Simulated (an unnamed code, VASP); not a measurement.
# Two plane-wave programs on Ta2N

Contents of INCAR:

```
SYSTEM = Ta2N
PREC = Accurate
ENCUT = 520
EDIFF = 1E-6
ISMEAR = 0
SIGMA = 0.15
LREAL = .False.
LASPH = .True.
NELM = 60
ALGO = Normal
ISIF = 2
LWAVE = .False.
LCHARG = .True.
GGA = CA
LELF = .True.
LVHAR = .True.
NBANDS = 20
```

File KPOINTS:

```
regular mesh
0
Gamma
  18 18 10
  0 0 0
```

Contents of POSCAR:

```
Ta2N
1.0
    2.9533009287      0.0000000000      0.0000000000
   -1.4766504644      2.5576336293      0.0000000000
    0.0000000000      0.0000000000      4.8708792217
Ta N
2 1
Direct
    0.6666666667      0.3333333333      0.7466885012
    0.3333333333      0.6666666667      0.2533114988
    0.0000000000      0.0000000000      0.0000000000
```

Input for the unnamed code:

```yaml
crystal:
  lattice:
    - [2.9533009287, 0.0, 0.0]
    - [-1.4766504644, 2.5576336293, 0.0]
    - [0.0, 0.0, 4.8708792217]
  atoms:
    - { symbol: Ta, position: [0.6666666667, 0.3333333333, 0.7466885012] }
    - { symbol: Ta, position: [0.3333333333, 0.6666666667, 0.2533114988] }
    - { symbol: "N", position: [0.0, 0.0, 0.0] }
basis:
  ecutwfc: 520.0
kpoints:
  mp_grid: { grid: [18, 18, 10] }
hamiltonian:
  xc: lda
  pseudopotentials: { kind: paw, paw: { folder: soft_1 } }
scf:
  occupations: { method: gaussian, width: 0.15 }
output:
  forces: true
  stress: true
  eigenvalues: true
```

Alike in both runs: task single point; functional LDA; k mesh 18 × 18 × 10; occupations gaussian, width 0.15 eV; no spin polarisation.

|  | VASP | unnamed code |
| --- | --- | --- |
| version | VASP 6.6.1 | unnamed code |
| potentials or method | VASP PAW LDA potentials, release 64 (Ta_pv, N), cutoff 520 eV | scalar-relativistic, plane waves, PAW |
| valence electrons in the cell | 27 | 31 |

The unnamed code gave:

| Quantity | Value |
| --- | --- |
| gap on the k mesh at the Fermi level (eV) | none |
| pressure (GPa) | 19.9 |
| traceless stress, the component that is largest in VASP (GPa) | -8.61 |
| rms of the force components (eV/Å) | 0.431 |

Task: What did VASP give for the same quantities?

Result: gap on the k mesh at the Fermi level (eV): none; pressure (GPa): 21.8; traceless stress, the component that is largest in VASP (GPa): -8.74; rms of the force components (eV/Å): 0.461.

LDA's correlation is that of Perdew and Zunger in VASP and of Perdew and Wang (1992) in the unnamed code. Atom by atom the forces differ by 0.030 eV/Å (rms over components). A gap of «none» marks a metal or a gap that the smearing closes. VASP's potentials hold 27 valence electrons a cell and the unnamed code's 31, so a difference there can come from the potentials and not from the codes.

Spin-orbit coupling is off throughout.

How long it took:

|  | unnamed code | VASP |
| --- | --- | --- |
| wall time | 14 s | not given |
| run on | 2 threads | 1 core |
| processor | Arm Neoverse N1 | Intel Xeon 6975P-C |
| launch command | `dft run input.yaml --threads 2 --pin off --max-ram 4096MiB --backend cpu --events-out ev --progress --plain --runs-dir out` | `mpirun -np 1 vasp_std > vasp.out` |

Each time is that of a single run on a host shared with other jobs, which can slow it. A time includes anything else that the run computed. The unnamed code was a development build. These times show the scale of the cost.
